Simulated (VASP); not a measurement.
# BaZrO3 (Pm-3m) in VASP: notebook

BaZrO3 is run at these levels: PBEsol; tasks: single point.

Everything below comes from runs of VASP 6.6.1. Logs are shortened: lines on timing, memory, paths and dates and some standing lists are left out, and cuts for length are marked.

## (1) The cell of the first run

The structure is cubic, space group Pm-3m (No. 221). Conventional cell: a = 4.163 Å, b = 4.163 Å, c = 4.163 Å, α = 90.00°, β = 90.00°, γ = 90.00°. Ba (site symmetry m-3m) has 12 O at 2.94 Å and 8 Zr at 3.61 Å within 3.9 Å. Within 2.8 Å of Zr (site symmetry m-3m) lie 6 O at 2.08 Å. O (site symmetry 4/mmm) has 2 Zr at 2.08 Å within 2.8 Å.

## (2) Single point, PBEsol

Input file INCAR:

```
PREC = Accurate
ENCUT = 1340
EDIFF = 1E-6
ISMEAR = -1
SIGMA = 0.05
LREAL = F
LASPH = T
NELM = 120
ALGO = Normal
ISIF = 2
LWAVE = F
LCHARG = F
GGA = PS
NBANDS = 28
GGA_COMPAT = F
```

Input file KPOINTS:

```
Automatic mesh
0
Gamma
  6 6 6
```

Input file POSCAR:

```
BaZrO3
1.0
    4.1632093537      0.0000000000      0.0000000000
    0.0000000000      4.1632093537      0.0000000000
    0.0000000000      0.0000000000      4.1632093537
Ba Zr O
1 1 3
Direct
    0.0000000000      0.0000000000      0.0000000000
    0.5000000000      0.5000000000      0.5000000000
    0.5000000000      0.5000000000      0.0000000000
    0.5000000000      0.0000000000      0.5000000000
    0.0000000000      0.5000000000      0.5000000000
```

Potentials or basis: VASP PAW PBE potentials, release 64 (Ba_sv, Zr_sv, O_h).

Started as:

```bash
$ cat potpaw_PBE.64/Ba_sv/POTCAR potpaw_PBE.64/Zr_sv/POTCAR potpaw_PBE.64/O_h/POTCAR > POTCAR
$ mpirun -np 1 vasp_std > vasp.out
```

OUTCAR:

```text
PREC = Accurate
   ENCUT = 1340
   EDIFF = 1E-6
   ISMEAR = -1
   LREAL = F
   LASPH = T
   NELM = 120
   ISIF = 2
   GGA = PS

 ion  position               nearest neighbor table
   1  0.000  0.000  0.000-   3 2.94   4 2.94   5 2.94   4 2.94   5 2.94   3 2.94   5 2.94   5 2.94
                             3 2.94   4 2.94   4 2.94   3 2.94   2 3.61   2 3.61   2 3.61   2 3.61
   2  0.500  0.500  0.500-   3 2.08   4 2.08   5 2.08   3 2.08   4 2.08   5 2.08   1 3.61   1 3.61
                             1 3.61   1 3.61   1 3.61   1 3.61   1 3.61   1 3.61
   3  0.500  0.500  0.000-   2 2.08   2 2.08   1 2.94   1 2.94   1 2.94   1 2.94
   4  0.500  0.000  0.500-   2 2.08   2 2.08   1 2.94   1 2.94   1 2.94   1 2.94
   5  0.000  0.500  0.500-   2 2.08   2 2.08   1 2.94   1 2.94   1 2.94   1 2.94

  LATTYP: Found a simple cubic cell.
 ALAT       =     4.1632093537

  Lattice vectors:

 A1 = (   4.1632093537,   0.0000000000,   0.0000000000)
 A2 = (   0.0000000000,   4.1632093537,   0.0000000000)
 A3 = (   0.0000000000,   0.0000000000,   4.1632093537)

Analysis of symmetry for initial positions (statically):
=====================================================================
 Subroutine PRICEL returns:
 Original cell was already a primitive cell.

 Routine SETGRP: Setting up the symmetry group for a
 simple cubic supercell.

 Subroutine GETGRP returns: Found 48 space group operations
 (whereof 48 operations were pure point group operations)
 out of a pool of 48 trial point group operations.

The static configuration has the point symmetry O_h .

Analysis of symmetry for dynamics (positions and initial velocities):
=====================================================================
 Subroutine PRICEL returns:
 Original cell was already a primitive cell.

 Routine SETGRP: Setting up the symmetry group for a
 simple cubic supercell.

 Subroutine GETGRP returns: Found 48 space group operations
 (whereof 48 operations were pure point group operations)
 out of a pool of 48 trial point group operations.

The dynamic configuration has the point symmetry O_h .

 Subroutine INISYM returns: Found 48 space group operations
 (whereof 48 operations are pure point group operations),
 and found     1 'primitive' translations

----------------------------------------------------------------------------------------

                                     Primitive cell

  volume of cell :      72.1580

  direct lattice vectors                    reciprocal lattice vectors
     4.163209354  0.000000000  0.000000000     0.240199307  0.000000000  0.000000000
     0.000000000  4.163209354  0.000000000     0.000000000  0.240199307  0.000000000
     0.000000000  0.000000000  4.163209354     0.000000000  0.000000000  0.240199307

  length of vectors
     4.163209354  4.163209354  4.163209354     0.240199307  0.240199307  0.240199307

  position of ions in fractional coordinates (direct lattice)
     0.000000000  0.000000000  0.000000000
     0.500000000  0.500000000  0.500000000
     0.500000000  0.500000000  0.000000000
     0.500000000  0.000000000  0.500000000
     0.000000000  0.500000000  0.500000000

  ion indices of the primitive-cell ions
   primitive index   ion index
                 1           1
                 2           2
                 3           3
                 4           4
                 5           5

----------------------------------------------------------------------------------------

 KPOINTS: Automatic mesh

Automatic generation of k-mesh.
 Grid dimensions read from file:
 generate k-points for:    6    6    6

 Generating k-lattice:

  Cartesian coordinates                     Fractional coordinates (reciprocal lattice)
     0.040033218  0.000000000  0.000000000     0.166666667  0.000000000  0.000000000
     0.000000000  0.040033218  0.000000000     0.000000000  0.166666667  0.000000000
     0.000000000  0.000000000  0.040033218     0.000000000  0.000000000  0.166666667

  Length of vectors
     0.040033218  0.040033218  0.040033218

  Shift w.r.t. Gamma in fractional coordinates (k-lattice)
     0.000000000  0.000000000  0.000000000

 Subroutine IBZKPT returns following result:
 ===========================================

 Found     20 irreducible k-points:

 Following reciprocal coordinates:
            Coordinates               Weight
  0.000000  0.000000  0.000000      1.000000
  0.166667  0.000000  0.000000      6.000000
  0.333333  0.000000  0.000000      6.000000
  0.500000  0.000000  0.000000      3.000000
  0.166667  0.166667  0.000000     12.000000
  0.333333  0.166667  0.000000     24.000000
[... 12 lines left out ...]
  0.500000  0.500000  0.333333      6.000000
  0.500000  0.500000  0.500000      1.000000
   k-points           NKPTS =     20   k-points in BZ     NKDIM =     20   number of bands    NBANDS=     28
   number of dos      NEDOS =    301   number of ions     NIONS =      5
   total plane-waves  NPLWV = 125000
   dimension x,y,z NGX =    50 NGY =   50 NGZ =   50
   dimension x,y,z NGXF=   100 NGYF=  100 NGZF=  100
   ions per type =               1   1   3
   NGX,Y,Z   is equivalent  to a cutoff of  19.97, 19.97, 19.97 a.u.
   NGXF,Y,Z  is equivalent  to a cutoff of  39.93, 39.93, 39.93 a.u.
 SYSTEM =  unknown system
   PREC   = accura    normal or accurate (medium, high low for compatibility)
   ISTART =      0    job   : 0-new  1-cont  2-samecut
   ICHARG =      2    charge: 1-file 2-atom 10-const
   ISPIN  =      1    spin polarized calculation?
   LNONCOLLINEAR =      F non collinear calculations
   LSORBIT =      F    spin-orbit coupling
   LASPH  =      T    aspherical Exc in radial PAW
   ENCUT  = 1340.0 eV  98.49 Ry    9.92 a.u.  12.43 12.43 12.43*2*pi/ulx,y,z
   NELM   =    120;   NELMIN=  2; NELMDL= -5     # of ELM steps
   EDIFF  = 0.1E-05   stopping-criterion for ELM
   LREAL  =      F    real-space projection
   EDIFFG = 0.1E-04   stopping-criterion for IOM
   NSW    =      0    number of steps for IOM
   IBRION =     -1    ionic relax: 0-MD 1-quasi-New 2-CG
   NFREE  =      0    steps in history (QN), initial steepest desc. (CG)
   ISIF   =      2    stress and relaxation
   ISYM   =      2    0-nonsym 1-usesym 2-fastsym
   POTIM  = 0.5000    time-step for ionic-motion
   TEBEG  =    0.0;   TEEND  =   0.0 temperature during run
   PSTRESS=    0.0 pullay stress
   NELECT =      40.0000    total number of electrons
   NUPDOWN=      -1.0000    fix difference up-down
   EMIN   =  10.00;   EMAX   =-10.00  energy-range for DOS
   EFERMI =   0.00;   METHOD = LEGACY
   ISMEAR =    -1;   SIGMA  =   0.05  broadening in eV -4-tet -1-fermi 0-gaus
   EFERMI_NEDOS =   21; number of points for ismear=-14 and -15
   IALGO  =     38    algorithm
   IMIX   =      4    mixing-type and parameters
     AMIX     =   0.40;   BMIX     =  1.00
     AMIX_MAG =   1.60;   BMIX_MAG =  1.00
  volume/ion in A,a.u.               =      14.43        97.39
  Fermi-wavevector in a.u.,A,eV,Ry     =   1.344827  2.541355 24.606966  1.808561
  Thomas-Fermi vector in A             =   2.472790
   LORBIT       =      0    0 simple, 1 ext, 2 COOP (PROOUT), +10 PAW based schemes
   GGA     = PS    functional components
   LHFCALC =     F    Hartree Fock is set to
   AEXX    =    0.0000 exact exchange contribution
   IVDW    =     0    specifies the selected vdW correction
   LEPSILON=     F    determine dielectric tensor
   LRPA    =     F    only Hartree local field effects (RPA)
 non-spin polarized calculation
  energy-cutoff  :     1340.00
  volume of cell :       72.16
 maximum number of plane-waves:      8121
 NGX is ok and might be reduce to    50
   NGX = 25   NGY = 25   NGZ = 25

 number of electron      40.0000001 magnetization

 Free energy of the ion-electron system (eV)
  ---------------------------------------------------
  ext. energy  EPLUGINS =         0.00000000
  ---------------------------------------------------
  free energy    TOTEN  =       -43.62849688 eV

  energy without entropy =      -43.62849688  energy(sigma->0) =      -43.62849688

 E-fermi :   5.2401     XC(G=0): -11.1282

 val. band max:        4.0960491991   @ k =   0.5000   0.5000   0.5000
 cond. band min:       7.2483990663   @ k =   0.0000   0.0000   0.0000
 fundamental gap:      3.1523498671
 Fermi energy:         5.2400722702

 k-point     1 :       0.0000    0.0000    0.0000
  band No.  band energies     occupation
      1     -42.6504      2.00000
      2     -21.0821      2.00000
      3     -20.8900      2.00000
      4     -20.8900      2.00000
      5     -20.8900      2.00000
      6     -12.2227      2.00000
[... 20 lines left out ...]
     27      11.7830      0.00000
     28      11.7830      0.00000

 k-point     2 :       0.1667    0.0000    0.0000
  band No.  band energies     occupation
      1     -42.6494      2.00000
      2     -21.1549      2.00000
      3     -20.8880      2.00000
      4     -20.8880      2.00000
      5     -20.8712      2.00000
      6     -12.2370      2.00000
[... 20 lines left out ...]
     27      11.7847      0.00000
     28      12.3929      0.00000

 k-point     3 :       0.3333    0.0000    0.0000
  band No.  band energies     occupation
      1     -42.6475      2.00000
      2     -21.2901      2.00000
      3     -20.8840      2.00000
      4     -20.8840      2.00000
      5     -20.8375      2.00000
      6     -12.3599      2.00000
[... 20 lines left out ...]
     27      11.7815      0.00000
     28      12.0275      0.00000

 k-point     4 :       0.5000    0.0000    0.0000
  band No.  band energies     occupation
      1     -42.6466      2.00000
      2     -21.3541      2.00000
      3     -20.8820      2.00000
      4     -20.8820      2.00000
      5     -20.8213      2.00000
      6     -12.4274      2.00000
[... 20 lines left out ...]
     27      11.7708      0.00000
     28      12.7221      0.00000

 k-point     5 :       0.1667    0.1667    0.0000
  band No.  band energies     occupation
      1     -42.6485      2.00000
      2     -21.1727      2.00000
      3     -20.9609      2.00000
      4     -20.8860      2.00000
      5     -20.8356      2.00000
      6     -12.1866      2.00000
[... 20 lines left out ...]
     27      12.2237      0.00000
     28      12.3161      0.00000

 k-point     6 :       0.3333    0.1667    0.0000
  band No.  band energies     occupation
      1     -42.6466      2.00000
      2     -21.2618      2.00000
      3     -20.9746      2.00000
      4     -20.8821      2.00000
      5     -20.8363      2.00000
      6     -12.2391      2.00000
[... 339 lines left out ...]
      5     -20.9115      2.00000
      6     -11.3942      2.00000
[... 20 lines left out ...]
     27      12.4732      0.00000
     28      12.4732      0.00000

 k-point    18 :       0.5000    0.3333    0.3333
  band No.  band energies     occupation
      1     -42.6409      2.00000
      2     -21.1747      2.00000
      3     -21.0887      2.00000
      4     -21.0862      2.00000
      5     -20.9358      2.00000
      6     -11.3320      2.00000
[... 20 lines left out ...]
     27      12.4520      0.00000
     28      13.1704      0.00000

 k-point    19 :       0.5000    0.5000    0.3333
  band No.  band energies     occupation
      1     -42.6400      2.00000
      2     -21.1535      2.00000
      3     -21.1535      2.00000
      4     -21.0848      2.00000
      5     -20.9448      2.00000
      6     -11.2282      2.00000
[... 20 lines left out ...]
     27      12.7255      0.00000
     28      13.5267      0.00000

 k-point    20 :       0.5000    0.5000    0.5000
  band No.  band energies     occupation
      1     -42.6391      2.00000
      2     -21.1507      2.00000
      3     -21.1507      2.00000
      4     -21.1507      2.00000
      5     -20.9345      2.00000
      6     -10.9168      2.00000
[... 20 lines left out ...]
     27      13.3975      0.00000
     28      13.3975      0.00000

------------------------ aborting loop because EDIFF is reached ----------------------------------------

  FORCE on cell =-STRESS in cart. coord.  units (eV):
  Direction    XX          YY          ZZ          XY          YZ          ZX
  --------------------------------------------------------------------------------------
  -------------------------------------------------------------------------------------
  Total        1.4456406      1.4456406      1.4456406      0.0000000      0.0000000     -0.0000000
  in kB       32.0986063     32.0986063     32.0986063      0.0000000      0.0000000     -0.0000000
  external PRESSURE =      32.0986063 kB  Pullay stress =       0.0000000 kB

 VOLUME and BASIS-vectors are now :
 -----------------------------------------------------------------------------
  energy-cutoff  :     1340.00
  volume of cell :       72.16
      direct lattice vectors                 reciprocal lattice vectors
     4.163209354  0.000000000  0.000000000     0.240199307  0.000000000  0.000000000
     0.000000000  4.163209354  0.000000000     0.000000000  0.240199307  0.000000000
     0.000000000  0.000000000  4.163209354     0.000000000  0.000000000  0.240199307

 POSITION                                       TOTAL-FORCE (eV/Angst)
 -----------------------------------------------------------------------------------
      0.00000      0.00000      0.00000         0.000000      0.000000      0.000000
      2.08160      2.08160      2.08160         0.000000      0.000000      0.000000
      2.08160      2.08160      0.00000         0.000000      0.000000      0.000000
      2.08160      0.00000      2.08160         0.000000      0.000000      0.000000
      0.00000      2.08160      2.08160         0.000000      0.000000      0.000000
 -----------------------------------------------------------------------------------
    total drift:                                0.000000     -0.000000      0.000000

  FREE ENERGIE OF THE ION-ELECTRON SYSTEM (eV)
  ---------------------------------------------------
  free  energy   TOTEN  =       -43.6284968846 eV

  energy  without entropy=      -43.6284968845  energy(sigma->0) =      -43.62849688
```

Wall time 2 min (1 thread of Intel Xeon Platinum 8488C (Sapphire Rapids), shared host); peak memory 0.45 GiB.

What came out:

- Free energy: -43.6285 eV
- Pressure: 3.2 GPa
- Band gap on the k mesh: 3.15 eV (least direct gap 3.35 eV)

Levels at points of the mesh, in eV from the valence-band top:
```tsv
k point	band 16	band 17	band 18	band 19	band 20	band 21	band 22	band 23	band 24	band 25
(0.00, 0.00, 0.00)	-1.03	-1.03	-0.19	-0.19	-0.19	3.15	3.15	3.15	4.57	4.57
(0.50, 0.00, 0.00)	-1.79	-1.79	-1.77	-0.42	-0.42	3.63	5.82	5.82	6.44	6.70
(0.50, 0.50, 0.00)	-2.51	-0.94	-0.94	-0.73	-0.08	5.79	5.79	6.54	6.57	7.82
(0.50, 0.50, 0.50)	-2.57	-2.57	0.00	0.00	0.00	5.98	5.98	5.98	7.18	7.18
```

Caveat: the cell stands under pressure; the PAW data sets were made with another functional, which shifts forces and pressure a little; spin-orbit coupling is left out, which moves the levels of the heavy elements.

## (3) Single point, PBEsol

This run uses another cell than the first one, of 14.73 Å³/atom.

Input file INCAR:

```
  PREC = Accurate
  ENCUT = 1340
  EDIFF = 1E-6
  ISMEAR = -1
  SIGMA = 0.05
  LREAL = F
  LASPH = T
  NELM = 120
  ALGO = Normal
  ISIF = 2
  LWAVE = F
  LCHARG = F
  GGA = PS
  NBANDS = 28
  GGA_COMPAT = F
```

Input file KPOINTS:

```
regular mesh
0
Gamma
  6 6 6
```

Changes to POSCAR since step 2:

```diff
@@ -2,5 +2,5 @@
 1.0
-    4.1632093537      0.0000000000      0.0000000000
-    0.0000000000      4.1632093537      0.0000000000
-    0.0000000000      0.0000000000      4.1632093537
+    4.1913400000      0.0000000000      0.0000000000
+    0.0000000000      4.1913400000      0.0000000000
+    0.0000000000      0.0000000000      4.1913400000
 Ba Zr O
```

Potentials or basis: VASP PAW PBE potentials, release 64 (Ba_sv, Zr_sv, O_h).

Started as:

```bash
$ cat potpaw_PBE.64/Ba_sv/POTCAR potpaw_PBE.64/Zr_sv/POTCAR potpaw_PBE.64/O_h/POTCAR > POTCAR
$ mpirun -np 1 vasp_std > vasp.out
```

Run time: 93 s. Hardware: 1 thread of AMD EPYC 9R45 (Zen 5), shared host; peak memory 0.42 GiB.

Results (log left out):

| Quantity | Value |
| --- | --- |
| Free energy | -43.6440 eV |
| Pressure | -0.2 GPa |
| Band gap on the k mesh | 3.11 eV (least direct gap 3.33 eV) |

Levels at points of the mesh, in eV from the valence-band top:
```tsv
k point	band 17	band 18	band 19	band 20	band 21	band 22	band 23	band 24
(0.00, 0.00, 0.00)	-1.00	-0.22	-0.22	-0.22	3.11	3.11	3.11	4.55
(0.50, 0.00, 0.00)	-1.76	-1.72	-0.45	-0.45	3.57	5.69	5.69	6.36
(0.50, 0.50, 0.00)	-0.94	-0.94	-0.79	-0.08	5.66	5.66	6.43	6.45
(0.50, 0.50, 0.50)	-2.56	0.00	0.00	0.00	5.91	5.91	5.91	7.00
```

Caveat: the PAW data sets were made with another functional, which shifts forces and pressure a little; spin-orbit coupling is left out, which moves the levels of the heavy elements.
